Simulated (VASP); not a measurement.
Runs of VASP 6.6.1 on Be. The structure is that of space group P6_3/mmc (No. 194), or close to it. The cells are those of the table. 

| task | spin | cell | k mesh | cutoff (eV) | gap on the mesh (eV) | pressure (GPa) |
| --- | --- | --- | --- | --- | --- | --- |
| single point | off | a = 2.360, b = 2.360, c = 3.684 Å, angles 90.0, 90.0, 120.0°, 2 atoms | 26 × 26 × 15 | 520 | none | -11.2 |
| single point | off | a = 2.331, b = 2.331, c = 3.640 Å, angles 90.0, 90.0, 120.0°, 2 atoms | 26 × 26 × 15 | 520 | none | -8.1 |
| single point | off | a = 2.177, b = 2.177, c = 3.400 Å, angles 90.0, 90.0, 120.0°, 2 atoms | 26 × 26 × 15 | 520 | none | (a) |
| single point | off | a = 2.272, b = 2.272, c = 3.548 Å, angles 90.0, 90.0, 120.0°, 2 atoms | 26 × 26 × 15 | 520 | none | 0.1 |
| single point | off | a = 2.302, b = 2.302, c = 3.594 Å, angles 90.0, 90.0, 120.0°, 2 atoms | 26 × 26 × 15 | 520 | none | (b) |
| relaxation of cell and atoms | off | relaxed from a = 2.287, b = 2.287, c = 3.583 Å, angles 90.0, 90.0, 120.0°, 2 atoms | 16 × 16 × 9 | 600 | none | 0.0 |
| single point | off | a = 2.210, b = 2.210, c = 3.450 Å, angles 90.0, 90.0, 120.0°, 2 atoms | 26 × 26 × 15 | 520 | none | 11.7 |
| single point | off | a = 2.272, b = 2.272, c = 3.548 Å, angles 90.0, 90.0, 120.0°, 2 atoms | 16 × 16 × 9 | 520 | none | 0.1 |
| single point | non-collinear, zero start, SOC | a = 2.272, b = 2.272, c = 3.548 Å, angles 90.0, 90.0, 120.0°, 2 atoms | 16 × 16 × 9 | 520 | - | 0.1 |

Alike in all rows: level BLYP; potentials or basis VASP PAW PBE potentials, release 64 (Be); smearing fermi-dirac 0.1 eV.

**Question.** Fill in the values left out.

**Answer.** (a) 19.2; (b) -4.4.

Caveats: the PAW data sets were made with another functional, which shifts forces and pressure a little; the cell stands under tension (at least some runs); the cell stands under pressure (at least some runs).

A gap of «none» marks levels without a gap at the run's occupations.

Wall time of the runs with 2 atoms in the input: BLYP single point (7 runs), 20 to 62 s each; BLYP cell relaxation, 27 s; BLYP single point with spin-orbit coupling, 60 s. They ran on one MPI rank of Intel Xeon 8481C. Launch command of the longest: `mpirun -np 1 vasp_std > vasp.out`. Each time covers all that its run computed. The hosts were shared with other jobs.
